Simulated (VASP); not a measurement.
# Ta2N (P-3m1) in VASP: notebook

Runs on Ta2N. Level: PBEsol. Tasks: single point.

All numbers are computed with VASP 6.6.1; they aren't measurements. Logs are shortened: lines on timing, memory, paths and dates and some standing lists are left out, and cuts for length are marked.

### Step 1. The cell of the first run

It takes space group P-3m1 (No. 164, trigonal). The conventional cell has a = 3.250 Å, b = 3.250 Å, c = 4.328 Å, α = 90.00°, β = 90.00°, γ = 120.00°. Ta (site symmetry 3m) has 3 N at 2.17 Å and 6 Ta at 2.84 to 2.89 Å within 2.9 Å. Within 2.9 Å of N (site symmetry -3m) lie 6 Ta at 2.17 Å.

### Step 2. Single point, PBEsol

Input file INCAR:

```
SYSTEM = Ta2N
  PREC = Accurate
  ENCUT = 520
  EDIFF = 1E-6
  ISMEAR = 0
  SIGMA = 0.15
  LREAL = .False.
  LASPH = .True.
  NELM = 80
  ALGO = Normal
  ISIF = 2
  LWAVE = .False.
  LCHARG = .False.
  GGA = PS
  NBANDS = 20
```

Input file KPOINTS:

```
regular mesh
0
Gamma
  18 18 12
  0 0 0
```

Input file POSCAR:

```
Ta2N
1.0
    3.2499932597      0.0000000000      0.0000000000
   -1.6249966299      2.8145767251      0.0000000000
    0.0000000000      0.0000000000      4.3279912109
Ta N
2 1
Direct
    0.6666666667      0.3333333333      0.7462554482
    0.3333333333      0.6666666667      0.2537445518
    0.0000000000      0.0000000000      0.0000000000
```

Potentials or basis: VASP PAW PBE potentials, release 64 (Ta_pv, N).

Run with:

```
> cat potpaw_PBE.64/Ta_pv/POTCAR potpaw_PBE.64/N/POTCAR > POTCAR
> mpirun -np 1 vasp_std > vasp.out
```

OUTCAR:

```text
SYSTEM = Ta2N
   PREC = Accurate
   ENCUT = 520
   EDIFF = 1E-6
   ISMEAR = 0
   LREAL = .False.
   LASPH = .True.
   NELM = 80
   ISIF = 2
   GGA = PS

 ion  position               nearest neighbor table
   1  0.667  0.333  0.746-   3 2.17   3 2.17   3 2.17   2 2.84   2 2.84   2 2.84   2 2.89   2 2.89
                             2 2.89
   2  0.333  0.667  0.254-   3 2.17   3 2.17   3 2.17   1 2.84   1 2.84   1 2.84   1 2.89   1 2.89
                             1 2.89
   3  0.000  0.000  0.000-   1 2.17   2 2.17   1 2.17   2 2.17   1 2.17   2 2.17

  LATTYP: Found a hexagonal cell.
 ALAT       =     3.2499932597
 C/A-ratio  =     1.3316923652

  Lattice vectors:

 A1 = (   3.2499932597,   0.0000000000,   0.0000000000)
 A2 = (  -1.6249966299,   2.8145767251,   0.0000000000)
 A3 = (   0.0000000000,   0.0000000000,   4.3279912109)

Analysis of symmetry for initial positions (statically):
=====================================================================
 Subroutine PRICEL returns:
 Original cell was already a primitive cell.

 Routine SETGRP: Setting up the symmetry group for a
 hexagonal supercell.

 Subroutine GETGRP returns: Found 12 space group operations
 (whereof 12 operations were pure point group operations)
 out of a pool of 24 trial point group operations.

The static configuration has the point symmetry D_3d.

Analysis of symmetry for dynamics (positions and initial velocities):
=====================================================================
 Subroutine PRICEL returns:
 Original cell was already a primitive cell.

 Routine SETGRP: Setting up the symmetry group for a
 hexagonal supercell.

 Subroutine GETGRP returns: Found 12 space group operations
 (whereof 12 operations were pure point group operations)
 out of a pool of 24 trial point group operations.

The dynamic configuration has the point symmetry D_3d.

 Subroutine INISYM returns: Found 12 space group operations
 (whereof 12 operations are pure point group operations),
 and found     1 'primitive' translations

----------------------------------------------------------------------------------------

                                     Primitive cell

  volume of cell :      39.5897

  direct lattice vectors                    reciprocal lattice vectors
     3.249993260  0.000000000  0.000000000     0.307692946  0.177646605  0.000000000
    -1.624996630  2.814576725  0.000000000     0.000000000  0.355293210  0.000000000
     0.000000000  0.000000000  4.327991211     0.000000000  0.000000000  0.231054074

  length of vectors
     3.249993260  3.249993260  4.327991211     0.355293210  0.355293210  0.231054074

  position of ions in fractional coordinates (direct lattice)
     0.666666667  0.333333333  0.746255448
     0.333333333  0.666666667  0.253744552
     0.000000000  0.000000000  0.000000000

  ion indices of the primitive-cell ions
   primitive index   ion index
                 1           1
                 2           2
                 3           3

----------------------------------------------------------------------------------------

 KPOINTS: regular mesh

Automatic generation of k-mesh.
 Grid dimensions read from file:
 generate k-points for:   18   18   12

 Generating k-lattice:

  Cartesian coordinates                     Fractional coordinates (reciprocal lattice)
     0.017094053  0.009869256  0.000000000     0.055555556 -0.000000000  0.000000000
     0.000000000  0.019738512  0.000000000     0.000000000  0.055555556  0.000000000
     0.000000000  0.000000000  0.019254506     0.000000000  0.000000000  0.083333333

  Length of vectors
     0.019738512  0.019738512  0.019254506

  Shift w.r.t. Gamma in fractional coordinates (k-lattice)
     0.000000000  0.000000000  0.000000000

 Subroutine IBZKPT returns following result:
 ===========================================

 Found    394 irreducible k-points:

 Following reciprocal coordinates:
            Coordinates               Weight
  0.000000  0.000000  0.000000      1.000000
  0.055556  0.000000  0.000000      6.000000
  0.111111  0.000000  0.000000      6.000000
  0.166667  0.000000  0.000000      6.000000
  0.222222 -0.000000  0.000000      6.000000
  0.277778  0.000000  0.000000      6.000000
[... 16 lines left out ...]
  0.333333  0.111111  0.000000     12.000000
  0.388889  0.111111  0.000000     12.000000
 [... further k-points ...]
   k-points           NKPTS =    394   k-points in BZ     NKDIM =    394   number of bands    NBANDS=     20
   number of dos      NEDOS =    301   number of ions     NIONS =      3
   total plane-waves  NPLWV =  18432
   dimension x,y,z NGX =    24 NGY =   24 NGZ =   32
   dimension x,y,z NGXF=    48 NGYF=   48 NGZF=   64
   ions per type =               2   1
   NGX,Y,Z   is equivalent  to a cutoff of  12.28, 12.28, 12.29 a.u.
   NGXF,Y,Z  is equivalent  to a cutoff of  24.55, 24.55, 24.58 a.u.
 SYSTEM =  Ta2N
   PREC   = accura    normal or accurate (medium, high low for compatibility)
   ISTART =      0    job   : 0-new  1-cont  2-samecut
   ICHARG =      2    charge: 1-file 2-atom 10-const
   ISPIN  =      1    spin polarized calculation?
   LNONCOLLINEAR =      F non collinear calculations
   LSORBIT =      F    spin-orbit coupling
   LASPH  =      T    aspherical Exc in radial PAW
   ENCUT  =  520.0 eV  38.22 Ry    6.18 a.u.   6.04  6.04  8.05*2*pi/ulx,y,z
   NELM   =     80;   NELMIN=  2; NELMDL= -5     # of ELM steps
   EDIFF  = 0.1E-05   stopping-criterion for ELM
   LREAL  =      F    real-space projection
   EDIFFG = 0.1E-04   stopping-criterion for IOM
   NSW    =      0    number of steps for IOM
   IBRION =     -1    ionic relax: 0-MD 1-quasi-New 2-CG
   NFREE  =      0    steps in history (QN), initial steepest desc. (CG)
   ISIF   =      2    stress and relaxation
   ISYM   =      2    0-nonsym 1-usesym 2-fastsym
   POTIM  = 0.5000    time-step for ionic-motion
   TEBEG  =    0.0;   TEEND  =   0.0 temperature during run
   PSTRESS=    0.0 pullay stress
   NELECT =      27.0000    total number of electrons
   NUPDOWN=      -1.0000    fix difference up-down
   EMIN   =  10.00;   EMAX   =-10.00  energy-range for DOS
   EFERMI =   0.00;   METHOD = LEGACY
   ISMEAR =     0;   SIGMA  =   0.15  broadening in eV -4-tet -1-fermi 0-gaus
   EFERMI_NEDOS =   21; number of points for ismear=-14 and -15
   IALGO  =     38    algorithm
   IMIX   =      4    mixing-type and parameters
     AMIX     =   0.40;   BMIX     =  1.00
     AMIX_MAG =   1.60;   BMIX_MAG =  1.00
  volume/ion in A,a.u.               =      13.20        89.05
  Fermi-wavevector in a.u.,A,eV,Ry     =   1.441016  2.723125 28.252863  2.076527
  Thomas-Fermi vector in A             =   2.559695
   LORBIT       =      0    0 simple, 1 ext, 2 COOP (PROOUT), +10 PAW based schemes
   GGA     = PS    functional components
   LHFCALC =     F    Hartree Fock is set to
   AEXX    =    0.0000 exact exchange contribution
   IVDW    =     0    specifies the selected vdW correction
   LEPSILON=     F    determine dielectric tensor
   LRPA    =     F    only Hartree local field effects (RPA)
 non-spin polarized calculation
 Gauss-broadening in eV      SIGMA  =   0.15
  energy-cutoff  :      520.00
  volume of cell :       39.59
 maximum number of plane-waves:      1086
   NGX = 13   NGY = 13   NGZ = 17

 number of electron      27.0000003 magnetization

 Free energy of the ion-electron system (eV)
  ---------------------------------------------------
  ext. energy  EPLUGINS =         0.00000000
  ---------------------------------------------------
  free energy    TOTEN  =       -35.93625312 eV

  energy without entropy =      -35.92555482  energy(sigma->0) =      -35.93090397

 E-fermi :   7.3612     XC(G=0): -13.1306

 val. band max:        7.3538330911   @ k =   0.2222   0.1111   0.0833
 cond. band min:       7.3619384349   @ k =   0.1667   0.1111   0.2500
 fundamental gap:      0.0081053438
 Fermi energy:         7.3612000013

 k-point     1 :       0.0000    0.0000    0.0000
  band No.  band energies     occupation
      1     -28.0734      2.00000
      2     -27.4292      2.00000
      3     -27.4292      2.00000
      4     -27.1334      2.00000
      5     -27.1334      2.00000
      6     -26.7424      2.00000
[... 12 lines left out ...]
     19       8.8181      0.00000
     20      13.8057      0.00000

 k-point     2 :       0.0556    0.0000    0.0000
  band No.  band energies     occupation
      1     -28.0631      2.00000
      2     -27.4415      2.00000
      3     -27.4363      2.00000
      4     -27.1474      2.00000
      5     -27.1319      2.00000
      6     -26.7499      2.00000
[... 12 lines left out ...]
     19       9.2346      0.00000
     20      13.7490      0.00000

 k-point     3 :       0.1111    0.0000    0.0000
  band No.  band energies     occupation
      1     -28.0327      2.00000
      2     -27.4772      2.00000
      3     -27.4563      2.00000
      4     -27.1868      2.00000
      5     -27.1282      2.00000
      6     -26.7725      2.00000
[... 12 lines left out ...]
     19       9.8469      0.00000
     20      13.5262      0.00000

 k-point     4 :       0.1667    0.0000    0.0000
  band No.  band energies     occupation
      1     -27.9838      2.00000
      2     -27.5332      2.00000
      3     -27.4852      2.00000
      4     -27.2445      2.00000
      5     -27.1241      2.00000
      6     -26.8094      2.00000
[... 429 lines left out ...]
 k-point    23 :       0.3333    0.1111    0.0000
  band No.  band energies     occupation
      1     -27.8303      2.00000
      2     -27.6436      2.00000
      3     -27.6242      2.00000
      4     -27.4646      2.00000
      5     -27.1510      2.00000
      6     -27.0820      2.00000
[... 12 lines left out ...]
     19      11.8801      0.00000
     20      12.9419      0.00000

 k-point    24 :       0.3889    0.1111    0.0000
  band No.  band energies     occupation
      1     -27.8693      2.00000
      2     -27.6245      2.00000
      3     -27.5766      2.00000
      4     -27.5021      2.00000
      5     -27.1535      2.00000
      6     -27.1425      2.00000
[... 12 lines left out ...]
     19      11.9636      0.00000
     20      13.1196      0.00000

 [... further k-points ...]

------------------------ aborting loop because EDIFF is reached ----------------------------------------

  FORCE on cell =-STRESS in cart. coord.  units (eV):
  Direction    XX          YY          ZZ          XY          YZ          ZX
  --------------------------------------------------------------------------------------
  -------------------------------------------------------------------------------------
  Total       -2.8535796     -2.8535796      8.1470599      0.0000000      0.0000000      0.0000000
  in kB     -115.4831574   -115.4831574    329.7080640      0.0000000      0.0000000      0.0000000
  external PRESSURE =      32.9139164 kB  Pullay stress =       0.0000000 kB

 VOLUME and BASIS-vectors are now :
 -----------------------------------------------------------------------------
  energy-cutoff  :      520.00
  volume of cell :       39.59
      direct lattice vectors                 reciprocal lattice vectors
     3.249993260  0.000000000  0.000000000     0.307692946  0.177646605  0.000000000
    -1.624996630  2.814576725  0.000000000     0.000000000  0.355293210  0.000000000
     0.000000000  0.000000000  4.327991211     0.000000000  0.000000000  0.231054074

 POSITION                                       TOTAL-FORCE (eV/Angst)
 -----------------------------------------------------------------------------------
      1.62500      0.93819      3.22979        -0.000000     -0.000000      1.195068
     -0.00000      1.87638      1.09820         0.000000      0.000000     -1.195068
      0.00000      0.00000      0.00000         0.000000      0.000000      0.000000
 -----------------------------------------------------------------------------------
    total drift:                                0.000000      0.000000      0.000000

  FREE ENERGIE OF THE ION-ELECTRON SYSTEM (eV)
  ---------------------------------------------------
  free  energy   TOTEN  =       -35.9362531204 eV

  energy  without entropy=      -35.9255548222  energy(sigma->0) =      -35.93090397
```

It took 81 s on 1 thread of Intel Xeon 6975P-C (Granite Rapids), shared host; peak memory 0.37 GiB.

What came out:

| Item | Value |
| --- | --- |
| Free energy | -35.9363 eV |
| Pressure | 3.3 GPa |
| Largest force | 1.195 eV/Å |
| Band gap on the k mesh | zero (an odd number of electrons rules out a gap without spin polarisation) |

Forces in eV/Å, atoms in the order of the input:
```
Ta   0.000  0.000  1.195
Ta   0.000  0.000 -1.195
N    0.000  0.000  0.000
```

Stress tensor (GPa, compression positive):
```
-11.55   0.00   0.00
  0.00 -11.55   0.00
  0.00   0.00  32.97
```

Caveat: the stress differs along the axes, from -12 to 33 GPa; the PAW data sets were made with another functional, which shifts forces and pressure a little; spin-orbit coupling is left out, which moves the levels of the heavy elements.

### Step 3. Single point, PBEsol

Input file INCAR:

```
SYSTEM = Ta2N
ALGO = Normal
EDIFF = 1E-6
ENCUT = 520
GGA = PS
ISIF = 2
ISMEAR = 0
LASPH = .True.
LCHARG = .False.
LREAL = .False.
LWAVE = .False.
NBANDS = 20
NELM = 100
PREC = Accurate
SIGMA = 0.15
```

Input file KPOINTS:

```
k-points
0
Gamma
  18 18 12
  0 0 0
```

Input file POSCAR:

```
Ta2N
1.0
    2.8970879973      0.0000000000      0.0000000000
   -1.4485439987      2.5089518027      0.0000000000
    0.0000000000      0.0000000000      5.4466305420
Ta N
2 1
Direct
    0.6666666667      0.3333333333      0.7462554482
    0.3333333333      0.6666666667      0.2537445518
    0.0000000000      0.0000000000      0.0000000000
```

Potentials or basis: VASP PAW PBE potentials, release 64 (Ta_pv, N).

Run with:

```
> cat potpaw_PBE.64/Ta_pv/POTCAR potpaw_PBE.64/N/POTCAR > POTCAR
> mpirun -np 1 vasp_std > vasp.out
```

Wall time 1.8 min (1 thread of Intel Xeon 6975P-C (Granite Rapids), shared host); peak memory 0.38 GiB.

It converged, with:

```yaml
Free_energy: -35.9466 eV
Pressure: 4.5 GPa
Largest_force: 1.050 eV/Å
Band_gap_on_the_k_mesh: zero (an odd number of electrons rules out a gap without spin polarisation)
```

Forces in eV/Å, atoms in the order of the input:
```
Ta   0.000  0.000 -1.050
Ta   0.000  0.000  1.050
N    0.000  0.000  0.000
```

Stress tensor (GPa, compression positive):
```
 16.59   0.00   0.00
  0.00  16.59   0.00
  0.00   0.00 -19.80
```

Levels at points of the mesh, in eV from the Fermi level:
```csv
k point,band 11,band 12,band 13,band 14,band 15,band 16
"(0.00, 0.00, 0.00)",-4.72,-1.79,0.11,0.12,0.12,1.63
"(0.50, 0.00, 0.00)",-4.46,-1.81,-0.59,0.03,3.83,3.89
"(0.00, 0.00, 0.50)",-3.86,-2.85,-0.18,-0.18,0.90,2.29
"(0.50, 0.00, 0.50)",-3.73,-1.66,-1.36,-0.52,1.85,4.18
```

Caveat: the stress differs along the axes, from -20 to 17 GPa; the PAW data sets were made with another functional, which shifts forces and pressure a little; spin-orbit coupling is left out, which moves the levels of the heavy elements.

(Part 1 of 2 ends here.)
